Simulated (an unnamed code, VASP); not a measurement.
**Two plane-wave programs on AlN**

POSCAR

```
AlN
1.0
    3.2309615092      0.0000000000      0.0000000000
   -1.6154807546      2.6904757169      0.0000000000
    0.0000000000      0.0000000000      4.9785915513
Al N
2 2
Direct
    0.3323828799      0.6647657597     -0.0048036064
    0.6676171201      0.3352342403      0.4951963936
    0.3297191967      0.6594383934      0.3798036064
    0.6702808033      0.3405616066      0.8798036064
```

INCAR.step1

```
PREC     = Accurate       # precision mode
ENCUT    = 520            # plane-wave cutoff, eV
EDIFF    = 1E-5           # SCF threshold, eV
ISMEAR   = 0              # smearing method
SIGMA    = 0.01           # smearing width, eV
LREAL    = False          # projectors in reciprocal space
LASPH    = True           # aspherical terms in the spheres
NELM     = 120            # most SCF steps
ALGO     = Normal         # electronic algorithm
ISIF     = 2              # what is computed and relaxed
LWAVE    = True           # write WAVECAR
LCHARG   = False          # write CHGCAR
NBANDS   = 16             # bands
GGA      = PE             # functional
GGA_COMPAT= False
```

Contents of INCAR.step2:

```
PREC     = Accurate       # precision mode
ENCUT    = 520            # plane-wave cutoff, eV
EDIFF    = 1E-6           # SCF threshold, eV
ISMEAR   = 0              # smearing method
SIGMA    = 0.01           # smearing width, eV
LREAL    = False          # projectors in reciprocal space
LASPH    = True           # aspherical terms in the spheres
NELM     = 120            # most SCF steps
ALGO     = Normal         # electronic algorithm
ISIF     = 2              # what is computed and relaxed
LWAVE    = False          # write WAVECAR
LCHARG   = False          # write CHGCAR
GGA      = PE             # functional
LHFCALC  = True           # exact exchange
HFSCREEN = 0.2079         # screening, 1/A
PRECFOCK = Normal       
NBANDS   = 16             # bands
ISTART   = 1            
GGA_COMPAT= False
```

KPOINTS

```
Automatic mesh
0
Gamma
  6 6 4
```

Input for the unnamed code:

```yaml
crystal:
  lattice:
    - [3.2309615092, 0.0, 0.0]
    - [-1.6154807546, 2.6904757169, 0.0]
    - [0.0, 0.0, 4.9785915513]
  atoms:
    - { symbol: Al, position: [0.3323828799, 0.6647657597, -0.0048036064] }
    - { symbol: Al, position: [0.6676171201, 0.3352342403, 0.4951963936] }
    - { symbol: "N", position: [0.3297191967, 0.6594383934, 0.3798036064] }
    - { symbol: "N", position: [0.6702808033, 0.3405616066, 0.8798036064] }
kpoints:
  mp_grid: { grid: [6, 6, 4] }
  band_path:
    path:
      - [0.0, 0.0, 0.0]
      - [0.5, 0.0, 0.0]
      - [0.3333333333, 0.3333333333, 0.0]
      - [0.0, 0.0, 0.5]
      - [0.5, 0.0, 0.5]
      - [0.3333333333, 0.3333333333, 0.5]
    npoints: 1
hamiltonian:
  xc: hse06
scf:
  occupations: { method: fixed }
  n_extra_bands: 5
output:
  forces: true
  stress: true
  eigenvalues: true
```

Change from the starting cell: uniaxial_x strain +4.0%.

Alike in both runs: task single point; functional HSE06; k mesh 6 × 6 × 4; no spin polarisation.

```csv
,VASP,unnamed code
version,VASP 6.6.1,unnamed code
potentials or method,"VASP PAW PBE potentials, release 64 (Al, N)","plane waves, PAW"
plane-wave cutoff (eV),520,420
occupations,"gaussian, width 0.01 eV",fixed
valence electrons in the cell,16,16
```

The unnamed code gave:

| Quantity | Value |
| --- | --- |
| gap on the k mesh at the Fermi level (eV) | 5.12 |
| pressure (GPa) | -8.6 |
| traceless stress, the component that is largest in VASP (GPa) | -6.73 |
| rms of the force components (eV/Å) | 0.006 |

Task: What did VASP give for the same quantities?

Result: gap on the k mesh at the Fermi level (eV): 5.11; pressure (GPa): -8.8; traceless stress, the component that is largest in VASP (GPa): -6.83; rms of the force components (eV/Å): 0.005.

Atom by atom the forces differ by 0.002 eV/Å (rms over components). The unnamed code's warnings: stress exchange threshold loose, stress scf threshold loose.

Cost of the runs:

|  | unnamed code | VASP |
| --- | --- | --- |
| wall time | 65 s | not given |
| run on | 2 threads | 1 core |
| processor | Arm Neoverse N1 | Intel Xeon Platinum 8488C (Sapphire Rapids) |
| launch command | `dft run input.yaml --threads 2 --pin off --max-ram 2211MiB --backend cpu --events-out ev --progress --plain --runs-dir out` | `mpirun -np 1 vasp_std > vasp.out` |

Each run was timed once on a host shared with other jobs, which can slow it. A run may also have computed things that aren't shown. The unnamed code was a development build.
